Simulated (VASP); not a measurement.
# AlH3 (P4/mbm) in VASP: further runs

Runs on AlH3. Level: PBE. Tasks: single point.

All numbers are computed with VASP 6.6.1; they aren't measurements. Logs are shortened: lines on timing, memory, paths and dates and some standing lists are left out, and cuts for length are marked.

### 1 The cell of the first run

It takes space group P4/mbm (No. 127, tetragonal). The conventional cell has a = 5.838 Å, b = 5.838 Å, c = 4.128 Å, α = 90.00°, β = 90.00°, γ = 90.00°. Within 2.7 Å of Al (site symmetry 4/m) lie 6 H at 2.06 to 2.07 Å. Within 2.7 Å of H (site symmetry m2m) lie 2 Al at 2.07 Å. H (site symmetry 4/m) has 2 Al at 2.06 Å within 2.7 Å.

### 2 Single point, PBE

INCAR reads:

```
SYSTEM = AlH3
PREC = Accurate
ENCUT = 500
EDIFF = 1E-6
ISMEAR = 0
SIGMA = 0.1
LREAL = .False.
LASPH = .True.
NELM = 120
ALGO = Normal
ISIF = 2
LWAVE = .False.
LCHARG = .False.
GGA = PE
NBANDS = 16
GGA_COMPAT = .False.
```

KPOINTS reads:

```
Automatic mesh
0
Gamma
  4 4 4
  0 0 0
```

POSCAR reads:

```
AlH3
1.0
    5.8380245000      0.0000000000      0.0000000000
    0.0000000000      5.8380245000      0.0000000000
    0.0000000000      0.0000000000      4.1281067200
Al H
2 6
Direct
    0.5000000000      0.5000000000      0.0000000000
    0.0000000000      0.0000000000      0.0000000000
    0.7692457900      0.2692457900      0.0000000000
    0.7307542100      0.7692457900      0.0000000000
    0.5000000000      0.5000000000      0.5000000000
    0.2307542100      0.7307542100      0.0000000000
    0.2692457900      0.2307542100      0.0000000000
    0.0000000000      0.0000000000      0.5000000000
```

Potentials or basis: VASP PAW PBE potentials, release 64 (Al, H).

Launch:

```console
$ cat potpaw_PBE.64/Al/POTCAR potpaw_PBE.64/H/POTCAR > POTCAR
$ mpirun -np 1 vasp_std > vasp.out
```

OUTCAR:

```text
SYSTEM = AlH3
   PREC = Accurate
   ENCUT = 500
   EDIFF = 1E-6
   ISMEAR = 0
   LREAL = .False.
   LASPH = .True.
   NELM = 120
   ISIF = 2
   GGA = PE

 ion  position               nearest neighbor table
   1  0.500  0.500  0.000-   5 2.06   5 2.06   3 2.07   6 2.07   7 2.07   4 2.07
   2  0.000  0.000  0.000-   8 2.06   8 2.06   6 2.07   7 2.07   3 2.07   4 2.07
   3  0.769  0.269  0.000-   1 2.07   2 2.07
   4  0.731  0.769  0.000-   1 2.07   2 2.07
   5  0.500  0.500  0.500-   1 2.06   1 2.06
   6  0.231  0.731  0.000-   1 2.07   2 2.07
   7  0.269  0.231  0.000-   1 2.07   2 2.07
   8  0.000  0.000  0.500-   2 2.06   2 2.06

  LATTYP: Found a simple tetragonal cell.
 ALAT       =     5.8380245000
 C/A-ratio  =     0.7071067824

  Lattice vectors:

 A1 = (   5.8380245000,   0.0000000000,   0.0000000000)
 A2 = (   0.0000000000,   5.8380245000,   0.0000000000)
 A3 = (   0.0000000000,   0.0000000000,   4.1281067200)

Analysis of symmetry for initial positions (statically):
=====================================================================
 Subroutine PRICEL returns:
 Original cell was already a primitive cell.

 Routine SETGRP: Setting up the symmetry group for a
 simple tetragonal supercell.

 Subroutine GETGRP returns: Found 16 space group operations
 (whereof  8 operations were pure point group operations)
 out of a pool of 16 trial point group operations.

The static configuration has the point symmetry C_4h.
 The point group associated with its full space group is D_4h.

Analysis of symmetry for dynamics (positions and initial velocities):
=====================================================================
 Subroutine PRICEL returns:
 Original cell was already a primitive cell.

 Routine SETGRP: Setting up the symmetry group for a
 simple tetragonal supercell.

 Subroutine GETGRP returns: Found 16 space group operations
 (whereof  8 operations were pure point group operations)
 out of a pool of 16 trial point group operations.

The dynamic configuration has the point symmetry C_4h.
 The point group associated with its full space group is D_4h.

 Subroutine INISYM returns: Found 16 space group operations
 (whereof  8 operations are pure point group operations),
 and found     1 'primitive' translations
[... 103 lines left out ...]
   NSW    =      0    number of steps for IOM
   IBRION =     -1    ionic relax: 0-MD 1-quasi-New 2-CG
   NFREE  =      0    steps in history (QN), initial steepest desc. (CG)
   ISIF   =      2    stress and relaxation
   ISYM   =      2    0-nonsym 1-usesym 2-fastsym
   POTIM  = 0.5000    time-step for ionic-motion
   TEBEG  =    0.0;   TEEND  =   0.0 temperature during run
   PSTRESS=    0.0 pullay stress
   NELECT =      12.0000    total number of electrons
   NUPDOWN=      -1.0000    fix difference up-down
   EMIN   =  10.00;   EMAX   =-10.00  energy-range for DOS
   EFERMI =   0.00;   METHOD = LEGACY
   ISMEAR =     0;   SIGMA  =   0.10  broadening in eV -4-tet -1-fermi 0-gaus
   EFERMI_NEDOS =   21; number of points for ismear=-14 and -15
   IALGO  =     38    algorithm
   IMIX   =      4    mixing-type and parameters
     AMIX     =   0.40;   BMIX     =  1.00
     AMIX_MAG =   1.60;   BMIX_MAG =  1.00
  volume/ion in A,a.u.               =      17.59       118.68
  Fermi-wavevector in a.u.,A,eV,Ry     =   0.720622  1.361779  7.065457  0.519296
  Thomas-Fermi vector in A             =   1.810122
   LORBIT       =      0    0 simple, 1 ext, 2 COOP (PROOUT), +10 PAW based schemes
   GGA     = PE    functional components
   LHFCALC =     F    Hartree Fock is set to
   AEXX    =    0.0000 exact exchange contribution
   IVDW    =     0    specifies the selected vdW correction
   LEPSILON=     F    determine dielectric tensor
   LRPA    =     F    only Hartree local field effects (RPA)
 non-spin polarized calculation
 Gauss-broadening in eV      SIGMA  =   0.10
  energy-cutoff  :      500.00
  volume of cell :      140.70
 maximum number of plane-waves:      3600
 NGX is ok and might be reduce to    48
   NGX = 21   NGY = 21   NGZ = 15

 number of electron      11.9999999 magnetization

 Free energy of the ion-electron system (eV)
  ---------------------------------------------------
  ext. energy  EPLUGINS =         0.00000000
  ---------------------------------------------------
  free energy    TOTEN  =       -24.19156497 eV

  energy without entropy =      -24.18236788  energy(sigma->0) =      -24.18696643

 E-fermi :  -2.1961     XC(G=0):  -6.2370

 val. band max:       -2.2216115256   @ k =   0.2500   0.2500   0.0000
 cond. band min:      -2.1482412060   @ k =   0.0000   0.0000   0.5000
 fundamental gap:      0.0733703196
 Fermi energy:        -2.1960887882

 k-point     1 :       0.0000    0.0000    0.0000
  band No.  band energies     occupation
      1      -8.2014      2.00000
      2      -5.9936      2.00000
      3      -4.4952      2.00000
      4      -4.4952      2.00000
      5      -2.2998      1.85736
      6      -2.2950      1.83817
[... 319 lines left out ...]
      3      -4.5440      2.00000
      4      -4.5440      2.00000
      5      -4.5117      2.00000
      6      -4.5117      2.00000
[... 8 lines left out ...]
     15       7.3162      0.00000
     16       7.3162      0.00000

------------------------ aborting loop because EDIFF is reached ----------------------------------------

  FORCE on cell =-STRESS in cart. coord.  units (eV):
  Direction    XX          YY          ZZ          XY          YZ          ZX
  --------------------------------------------------------------------------------------
  -------------------------------------------------------------------------------------
  Total      -10.5955737    -10.5955737    -10.5123324      0.0000000     -0.0000000      0.0000000
  in kB     -120.6569428   -120.6569428   -119.7090339      0.0000000     -0.0000000      0.0000000
  external PRESSURE =    -120.3409732 kB  Pullay stress =       0.0000000 kB

 VOLUME and BASIS-vectors are now :
 -----------------------------------------------------------------------------
  energy-cutoff  :      500.00
  volume of cell :      140.70
      direct lattice vectors                 reciprocal lattice vectors
     5.838024500  0.000000000  0.000000000     0.171290819  0.000000000  0.000000000
     0.000000000  5.838024500  0.000000000     0.000000000  0.171290819  0.000000000
     0.000000000  0.000000000  4.128106720     0.000000000  0.000000000  0.242241799

 POSITION                                       TOTAL-FORCE (eV/Angst)
 -----------------------------------------------------------------------------------
      2.91901      2.91901      0.00000         0.000000      0.000000     -0.000000
      0.00000      0.00000      0.00000         0.000000      0.000000     -0.000000
      4.49088      1.57186      0.00000        -0.122680     -0.122680     -0.000000
      4.26616      4.49088      0.00000         0.122680     -0.122680     -0.000000
      2.91901      2.91901      2.06405         0.000000      0.000000     -0.000000
      1.34715      4.26616      0.00000         0.122680      0.122680     -0.000000
      1.57186      1.34715      0.00000        -0.122680      0.122680      0.000000
      0.00000      0.00000      2.06405         0.000000      0.000000     -0.000000
 -----------------------------------------------------------------------------------
    total drift:                                0.000000     -0.000000      0.000000

  FREE ENERGIE OF THE ION-ELECTRON SYSTEM (eV)
  ---------------------------------------------------
  free  energy   TOTEN  =       -24.1915649728 eV

  energy  without entropy=      -24.1823678839  energy(sigma->0) =      -24.18696643
```

stdout:

```text
POSCAR found type information on POSCAR AlH
 POSCAR found :  2 types and       8 ions
 scaLAPACK will be used
 LDA part: xc-table for (Slater+PW92), standard interpolation
 POSCAR, INCAR and KPOINTS ok, starting setup
 FFT: planning ... GRIDC
 FFT: planning ... GRID_SOFT
 FFT: planning ... GRID
 WAVECAR not read
 entering main loop
```

Run time: 31 s. Hardware: 1 thread of Intel Xeon 8481C, shared host; peak memory 0.25 GiB.

What came out:

* Free energy: -24.1916 eV
* Pressure: -12.0 GPa
* Largest force: 0.173 eV/Å
* Band gap on the k mesh: zero (bands 6 and 7 overlap by 0.14 eV)

Forces on the atoms (eV/Å):
```
Al   0.000  0.000  0.000
Al   0.000  0.000  0.000
H   -0.123 -0.123  0.000
H    0.123 -0.123  0.000
H    0.000  0.000  0.000
H    0.123  0.123  0.000
H   -0.123  0.123  0.000
H    0.000  0.000  0.000
```

Caveat: the k points lie up to 0.38 Å⁻¹ apart.

### 3 Single point, PBE

This run uses another cell than the first one, of 9.66 Å³/atom.

INCAR reads:

```
ALGO = Normal
EDIFF = 1E-6
ENCUT = 500
GGA = PE
GGA_COMPAT = False
ISIF = 2
ISMEAR = 0
LASPH = True
LCHARG = False
LREAL = False
LWAVE = False
NBANDS = 16
NELM = 120
PREC = Accurate
SIGMA = 0.1
```

KPOINTS reads:

```
k-points
0
Gamma
  4 4 4
```

POSCAR reads:

```
AlH3
1.0
    4.7423140286      0.0000000000      0.0000000000
    0.0000000000      4.7423140286      0.0000000000
    0.0000000000      0.0000000000      3.4357811183
Al H
2 6
Direct
    0.5000000000      0.5000000000      0.0000000000
    0.0000000000      0.0000000000      0.0000000000
    0.8053833482      0.3053833482      0.0000000000
    0.6946166518      0.8053833482      0.0000000000
    0.5000000000      0.5000000000      0.5000000000
    0.1946166518      0.6946166518      0.0000000000
    0.3053833482      0.1946166518      0.0000000000
    0.0000000000      0.0000000000      0.5000000000
```

Potentials or basis: VASP PAW PBE potentials, release 64 (Al, H).

Launch:

```console
$ cat potpaw_PBE.64/Al/POTCAR potpaw_PBE.64/H/POTCAR > POTCAR
$ mpirun -np 1 vasp_std > vasp.out
```

Run time: 16 s. Hardware: 1 thread of Intel Xeon 8481C, shared host; peak memory 0.18 GiB.

It converged, with:

* Free energy: -27.7379 eV
* Pressure: -0.4 GPa
* Largest force: 0.016 eV/Å
* Band gap on the k mesh: 0.75 eV (least direct gap 1.26 eV)

Forces in eV/Å, atoms in the order of the input:
```
Al   0.000  0.000  0.000
Al   0.000  0.000  0.000
H    0.012  0.012  0.000
H   -0.012  0.012  0.000
H    0.000  0.000  0.000
H   -0.012 -0.012  0.000
H    0.012 -0.012  0.000
H    0.000  0.000  0.000
```

Stress tensor (GPa, compression positive):
```
-0.37  0.00  0.00
 0.00 -0.37  0.00
 0.00  0.00 -0.60
```

Levels at points of the mesh, in eV from the valence-band top:
```csv
k point,band 3,band 4,band 5,band 6,band 7,band 8,band 9,band 10
"(0.00, 0.00, 0.00)",-3.62,-3.62,-0.91,-0.55,4.74,5.19,5.38,5.38
"(0.50, 0.00, 0.00)",-2.52,-2.52,-1.51,-1.51,5.12,5.12,6.37,6.37
"(0.50, 0.50, 0.00)",-4.73,-4.73,0.00,0.00,6.72,6.72,7.19,7.19
"(0.00, 0.00, 0.50)",-3.06,-3.02,-3.02,-0.51,0.75,5.84,5.84,6.16
"(0.50, 0.00, 0.50)",-3.86,-3.86,-1.94,-1.94,3.51,3.51,5.98,5.98
"(0.50, 0.50, 0.50)",-4.01,-4.01,-3.75,-3.75,4.03,4.03,6.61,6.61
```

Caveat: the k points lie up to 0.46 Å⁻¹ apart. A k mesh can miss the band edges.

The gap in the log of VASP goes by the Fermi energy; the results here count the filled bands.